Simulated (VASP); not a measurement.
# Sr2H3NO6 in VASP: single point with r2SCAN

Aim: the single point of Sr2H3NO6 with r2SCAN.

All numbers are computed with VASP 6.6.1; they aren't measurements. Logs are shortened: lines on timing, memory, paths and dates and some standing lists are left out, and cuts for length are marked.

## Step 1: The cell of the first run

The cell holds a disordered packing, 12 atoms: a = 5.226 Å, b = 4.769 Å, c = 5.829 Å, α = 89.46°, β = 79.72°, γ = 92.16°.

## Step 2: Single point, r2SCAN

The input, POSCAR:

```
Sr2H3NO6
1.0
    5.1922340000      0.2749830000     -0.5258220000
   -0.4686870000      4.7319500000     -0.3637200000
    1.5781880000      0.6398470000      5.5747560000
Sr O N H
2 6 1 3
Direct
    0.0771090000      0.5540170000      0.6172660000
    0.5445030000      0.9264530000      0.9699540000
    0.3940550000      0.0087770000      0.4433370000
    0.6852090000      0.8053860000      0.4500080000
    0.2866630000      0.4149220000      0.9986600000
    0.7278700000      0.1777910000      0.3578190000
    0.9654850000      0.4281070000      0.1862680000
    0.0859620000      0.0784880000      0.3437960000
    0.5640030000      0.3478670000      0.6325800000
    0.4707930000      0.5288090000      0.3037010000
    0.6767820000      0.4328230000      0.9115410000
    0.9925110000      0.2256750000      0.9634560000
```

The input, INCAR.step1:

```
SYSTEM = Sr2H3NO6
  ALGO = Normal
  EDIFF = 1E-4
  ENCUT = 520
  GGA = PE
  ISMEAR = 1
  LASPH = .TRUE.
  LCHARG = .FALSE.
  LREAL = .FALSE.
  LWAVE = .TRUE.
  NBANDS = 44
  NELM = 80
  PREC = Accurate
  SIGMA = 0.2756
```

The input, INCAR.step2:

```
SYSTEM = Sr2H3NO6
  ALGO = Normal
  EDIFF = 1E-7
  ENCUT = 520
  ISIF = 2
  ISMEAR = 1
  ISTART = 1
  LASPH = .TRUE.
  LCHARG = .TRUE.
  LELF = .TRUE.
  LMIXTAU = .TRUE.
  LREAL = .FALSE.
  LVHAR = .TRUE.
  LWAVE = .FALSE.
  METAGGA = R2SCAN
  NBANDS = 44
  NELM = 80
  PREC = Accurate
  SIGMA = 0.2756
```

The input, KPOINTS:

```
Automatic mesh
0
Gamma
  4 4 3
  0 0.5 0
```

Potentials or basis: VASP PAW PBE potentials, release 64 (Sr_sv, O, N, H).

On the command line:

```sh
> cat potpaw_PBE.64/Sr_sv/POTCAR potpaw_PBE.64/O/POTCAR potpaw_PBE.64/N/POTCAR potpaw_PBE.64/H/POTCAR > POTCAR
> cp INCAR.step1 INCAR
> mpirun -np 1 vasp_std > vasp.out
> cp INCAR.step2 INCAR
> mpirun -np 1 vasp_std > vasp.out
```

OUTCAR:

```text
SYSTEM = Sr2H3NO6
   EDIFF = 1E-7
   ENCUT = 520
   ISIF = 2
   ISMEAR = 1
   ISTART = 1
   LASPH = .TRUE.
   LREAL = .FALSE.
   METAGGA = R2SCAN
   NELM = 80
   PREC = Accurate

 ion  position               nearest neighbor table
   1  0.077  0.554  0.617-  11 2.50  10 2.50  12 2.51   4 2.73   5 2.73   7 2.75   3 2.75   9 2.78
                             8 2.78   9 2.81   8 2.95   6 3.10   3 3.21   7 3.31   4 3.33   2 3.68
   2  0.545  0.926  0.970-  11 2.49  11 2.49  10 2.67  12 2.69   5 2.73   5 2.73   3 2.77   9 2.78
                             6 2.86   8 3.05   4 3.05   4 3.07   3 3.33   9 3.40   1 3.68   1 3.86
   3  0.394  0.009  0.443-   4 1.84   8 1.85   6 1.88   1 2.75   2 2.77   1 3.21   2 3.33
   4  0.685  0.805  0.450-   3 1.84   6 1.84   1 2.73   2 3.05   2 3.07   1 3.33
   5  0.287  0.415  0.999-   7 1.84   2 2.73   2 2.73   1 2.73
   6  0.728  0.178  0.358-   7 1.84   4 1.84   3 1.88   8 1.94   2 2.86   1 3.10
   7  0.965  0.428  0.186-   5 1.84   6 1.84   1 2.75   1 3.31
   8  0.086  0.078  0.344-   3 1.85   6 1.94   1 2.78   1 2.95   2 3.05
   9  0.564  0.348  0.633-   1 2.78   2 2.78   1 2.81   2 3.40
  10  0.471  0.529  0.304-   1 2.50   2 2.67
  11  0.677  0.433  0.912-   2 2.49   2 2.49   1 2.50
  12  0.993  0.226  0.963-   1 2.51   2 2.69

  LATTYP: Found a triclinic cell.
 ALAT       =     8.6923967588
 B/A-ratio  =     0.5486397874
 C/A-ratio  =     0.6705934009
 COS(alpha) =     0.0093672315
 COS(beta)  =     0.5683891156
 COS(gamma) =     0.5776230586

  Lattice vectors:

 A1 = (   4.0827330000,  -5.0968140000,  -5.7368580000)
 A2 = (   0.4686870000,  -4.7319500000,   0.3637200000)
 A3 = (  -1.5781880000,  -0.6398470000,  -5.5747560000)

Analysis of symmetry for initial positions (statically):
=====================================================================
 Subroutine PRICEL returns:
 Original cell was already a primitive cell.

 Routine SETGRP: Setting up the symmetry group for a
 triclinic supercell.

 Subroutine GETGRP returns: Found  1 space group operations
 (whereof  1 operations were pure point group operations)
 out of a pool of  2 trial point group operations.

The static configuration has the point symmetry C_1 .

Analysis of symmetry for dynamics (positions and initial velocities):
=====================================================================
 Subroutine PRICEL returns:
 Original cell was already a primitive cell.

 Routine SETGRP: Setting up the symmetry group for a
 triclinic supercell.

 Subroutine GETGRP returns: Found  1 space group operations
 (whereof  1 operations were pure point group operations)
 out of a pool of  2 trial point group operations.

The dynamic configuration has the point symmetry C_1 .

 Subroutine INISYM returns: Found  1 space group operations
 (whereof  1 operations are pure point group operations),
 and found     1 'primitive' translations

----------------------------------------------------------------------------------------

                                     Primitive cell

  volume of cell :     142.8218

  direct lattice vectors                    reciprocal lattice vectors
     5.192234000  0.274983000 -0.525822000     0.186331390  0.014275108 -0.054388003
    -0.468687000  4.731950000 -0.363720000    -0.013089096  0.208478506 -0.020222821
     1.578188000  0.639847000  5.574756000     0.016721158  0.014948451  0.172930644

  length of vectors
     5.226030840  4.768994710  5.829063905     0.194630986  0.209865610  0.174379073

  position of ions in fractional coordinates (direct lattice)
     0.077109000  0.554017000  0.617266000
     0.544503000  0.926453000  0.969954000
     0.394055000  0.008777000  0.443337000
     0.685209000  0.805386000  0.450008000
     0.286663000  0.414922000  0.998660000
     0.727870000  0.177791000  0.357819000
     0.965485000  0.428107000  0.186268000
     0.085962000  0.078488000  0.343796000
     0.564003000  0.347867000  0.632580000
     0.470793000  0.528809000  0.303701000
     0.676782000  0.432823000  0.911541000
     0.992511000  0.225675000  0.963456000

  ion indices of the primitive-cell ions
   primitive index   ion index
                 1           1
                 2           2
                 3           3
                 4           4
                 5           5
                 6           6
                 7           7
                 8           8
                 9           9
                10          10
                11          11
                12          12

----------------------------------------------------------------------------------------

 KPOINTS: Automatic mesh

Automatic generation of k-mesh.
 Grid dimensions read from file:
 generate k-points for:    4    4    3

 Generating k-lattice:

  Cartesian coordinates                     Fractional coordinates (reciprocal lattice)
     0.046582848  0.003568777 -0.013597001     0.250000000 -0.000000000  0.000000000
    -0.003272274  0.052119626 -0.005055705     0.000000000  0.250000000  0.000000000
     0.005573719  0.004982817  0.057643548    -0.000000000 -0.000000000  0.333333333

  Length of vectors
     0.048657746  0.052466403  0.058126358

  Shift w.r.t. Gamma in fractional coordinates (k-lattice)
     0.000000000  0.500000000  0.000000000

 Subroutine IBZKPT returns following result:
 ===========================================

 Found     24 irreducible k-points:

 Following reciprocal coordinates:
            Coordinates               Weight
  0.000000  0.125000  0.000000      2.000000
  0.250000  0.125000 -0.000000      2.000000
  0.500000  0.125000  0.000000      2.000000
 -0.250000  0.125000  0.000000      2.000000
  0.000000  0.375000 -0.000000      2.000000
  0.250000  0.375000  0.000000      2.000000
[... 16 lines left out ...]
  0.500000 -0.125000  0.333333      2.000000
 -0.250000 -0.125000  0.333333      2.000000
   k-points           NKPTS =     24   k-points in BZ     NKDIM =     24   number of bands    NBANDS=     44
   number of dos      NEDOS =    301   number of ions     NIONS =     12
   total plane-waves  NPLWV =  69120
   dimension x,y,z NGX =    40 NGY =   36 NGZ =   48
   dimension x,y,z NGXF=    80 NGYF=   72 NGZF=   96
   ions per type =               2   6   1   3
   NGX,Y,Z   is equivalent  to a cutoff of  12.72, 12.55, 13.69 a.u.
   NGXF,Y,Z  is equivalent  to a cutoff of  25.45, 25.10, 27.38 a.u.
 SYSTEM =  Sr2H3NO6
   PREC   = accura    normal or accurate (medium, high low for compatibility)
   ISTART =      1    job   : 0-new  1-cont  2-samecut
   ICHARG =      0    charge: 1-file 2-atom 10-const
   ISPIN  =      1    spin polarized calculation?
   LNONCOLLINEAR =      F non collinear calculations
   LSORBIT =      F    spin-orbit coupling
   LASPH  =      T    aspherical Exc in radial PAW
   ENCUT  =  520.0 eV  38.22 Ry    6.18 a.u.   9.72  8.87 10.84*2*pi/ulx,y,z
   NELM   =     80;   NELMIN=  2; NELMDL=  0     # of ELM steps
   EDIFF  = 0.1E-06   stopping-criterion for ELM
   LREAL  =      F    real-space projection
   EDIFFG = 0.1E-05   stopping-criterion for IOM
   NSW    =      0    number of steps for IOM
   IBRION =     -1    ionic relax: 0-MD 1-quasi-New 2-CG
   NFREE  =      0    steps in history (QN), initial steepest desc. (CG)
   ISIF   =      2    stress and relaxation
   ISYM   =      2    0-nonsym 1-usesym 2-fastsym
   POTIM  = 0.5000    time-step for ionic-motion
   TEBEG  =    0.0;   TEEND  =   0.0 temperature during run
   PSTRESS=    0.0 pullay stress
   NELECT =      64.0000    total number of electrons
   NUPDOWN=      -1.0000    fix difference up-down
   EMIN   =  10.00;   EMAX   =-10.00  energy-range for DOS
   EFERMI =   0.00;   METHOD = LEGACY
   ISMEAR =     1;   SIGMA  =   0.28  broadening in eV -4-tet -1-fermi 0-gaus
   EFERMI_NEDOS =   21; number of points for ismear=-14 and -15
   IALGO  =     38    algorithm
   IMIX   =      4    mixing-type and parameters
     AMIX     =   0.40;   BMIX     =  1.00
     AMIX_MAG =   1.60;   BMIX_MAG =  1.00
  volume/ion in A,a.u.               =      11.90        80.32
  Fermi-wavevector in a.u.,A,eV,Ry     =   1.252766  2.367384 21.353291  1.569423
  Thomas-Fermi vector in A             =   2.386651
   LORBIT       =      0    0 simple, 1 ext, 2 COOP (PROOUT), +10 PAW based schemes
   METAGGA = R2SCAN    functional components
   LHFCALC =     F    Hartree Fock is set to
   AEXX    =    0.0000 exact exchange contribution
   IVDW    =     0    specifies the selected vdW correction
   LEPSILON=     F    determine dielectric tensor
   LRPA    =     F    only Hartree local field effects (RPA)
 non-spin polarized calculation
 Methfessel and Paxton  Order N= 1 SIGMA  =   0.28
  energy-cutoff  :      520.00
  volume of cell :      142.82
 maximum number of plane-waves:      3860
 NGX is ok and might be reduce to    40

 number of electron      64.0000000 magnetization

 Free energy of the ion-electron system (eV)
  ---------------------------------------------------
  ext. energy  EPLUGINS =         0.00000000
  ---------------------------------------------------
  free energy    TOTEN  =       -77.80732310 eV

  energy without entropy =      -77.77051162  energy(sigma->0) =      -77.79505261

 E-fermi :   1.6978     XC(G=0): -10.2548

 val. band max:        1.6720676969   @ k =   0.2500   0.3750   0.0000
 cond. band min:       1.7006118265   @ k =   0.5000  -0.1250   0.3333
 fundamental gap:      0.0285441296
 Fermi energy:         1.6977754571

 k-point     1 :       0.0000    0.1250    0.0000
  band No.  band energies     occupation
      1     -34.3580      2.00000
      2     -33.8743      2.00000
      3     -20.5596      2.00000
      4     -18.4383      2.00000
      5     -17.1505      2.00000
      6     -16.6794      2.00000
[... 36 lines left out ...]
     43       8.1804      0.00000
     44       8.3330      0.00000
[... 1040 lines left out ...]
      4     -18.6746      2.00000
      5     -17.4021      2.00000
      6     -16.6502      2.00000
[... 36 lines left out ...]
     43       8.0585      0.00000
     44       8.4141      0.00000

------------------------ aborting loop because EDIFF is reached ----------------------------------------

  FORCE on cell =-STRESS in cart. coord.  units (eV):
  Direction    XX          YY          ZZ          XY          YZ          ZX
  --------------------------------------------------------------------------------------
  -------------------------------------------------------------------------------------
  Total       -1.7492123     -3.0113751     -7.9229743      0.4784156     -5.1089840     -7.6817143
  in kB      -19.6226868    -33.7816473    -88.8800330      5.3668732    -57.3126523    -86.1735758
  external PRESSURE =     -47.4281224 kB  Pullay stress =       0.0000000 kB

 VOLUME and BASIS-vectors are now :
 -----------------------------------------------------------------------------
  energy-cutoff  :      520.00
  volume of cell :      142.82
      direct lattice vectors                 reciprocal lattice vectors
     5.192234000  0.274983000 -0.525822000     0.186331390  0.014275108 -0.054388003
    -0.468687000  4.731950000 -0.363720000    -0.013089096  0.208478506 -0.020222821
     1.578188000  0.639847000  5.574756000     0.016721158  0.014948451  0.172930644

 POSITION                                       TOTAL-FORCE (eV/Angst)
 -----------------------------------------------------------------------------------
      1.11487      3.03774      3.19905         0.070386     -0.493491     -1.619373
      3.92374      5.15428      4.78398        -0.959431      0.718691      1.172294
      2.74158      0.43356      2.26110        -3.500449     -0.878228      0.623542
      3.89049      4.28740      1.85545        -0.482409     -1.078960      0.424898
      2.87003      2.68121      5.26564         0.671075      0.411692     -0.760946
      4.26065      1.27040      1.54736         0.642209      0.738636      0.182766
      5.10634      2.41046      0.37501        -0.719658      0.042187     -1.954635
      0.95212      0.61502      1.84283         2.690307     -0.995875      1.472612
      3.76372      2.20593      3.10339         0.911468      0.310209     -0.036708
      2.67592      2.82608      1.25317         0.700642      0.024620      0.061166
      4.74974      2.81745      4.56833        -0.555534     -0.461665     -0.862056
      6.56809      1.95727      4.76707         0.531394      1.662185      1.296441
 -----------------------------------------------------------------------------------
    total drift:                                0.000575     -0.000833     -0.000181

  FREE ENERGIE OF THE ION-ELECTRON SYSTEM (eV)
  ---------------------------------------------------
  free  energy   TOTEN  =       -77.8073231024 eV

  energy  without entropy=      -77.7705116156  energy(sigma->0) =      -77.79505261
```

It took 8.2 min on 1 thread of AMD EPYC 9R45 (Zen 5), shared host; peak memory 0.32 GiB.

Results:

* Free energy: -77.8073 eV
* Pressure: -4.7 GPa
* Largest force: 3.662 eV/Å
* Band gap on the k mesh: zero (bands 32 and 33 overlap by 0.04 eV)

Forces in eV/Å, atoms in the order of the input:
```
Sr   0.070 -0.493 -1.619
Sr  -0.959  0.719  1.172
O   -3.500 -0.878  0.624
O   -0.482 -1.079  0.425
O    0.671  0.412 -0.761
O    0.642  0.739  0.183
O   -0.720  0.042 -1.955
O    2.690 -0.996  1.473
N    0.911  0.310 -0.037
H    0.701  0.025  0.061
H   -0.556 -0.462 -0.862
H    0.531  1.662  1.296
```

Levels at points of the mesh, in eV from the Fermi level:
| k point | band 29 | band 30 | band 31 | band 32 | band 33 | band 34 | band 35 | band 36 |
| --- | --- | --- | --- | --- | --- | --- | --- | --- |
| (0.00, 0.12, 0.00) | -1.45 | -1.01 | -0.58 | -0.20 | 0.10 | 0.49 | 0.79 | 1.24 |

Caveat: the k points lie up to 0.37 Å⁻¹ apart; the PAW data sets were made with another functional, which shifts forces and pressure a little.

The gap in the log of VASP goes by the Fermi energy; the results here count the filled bands.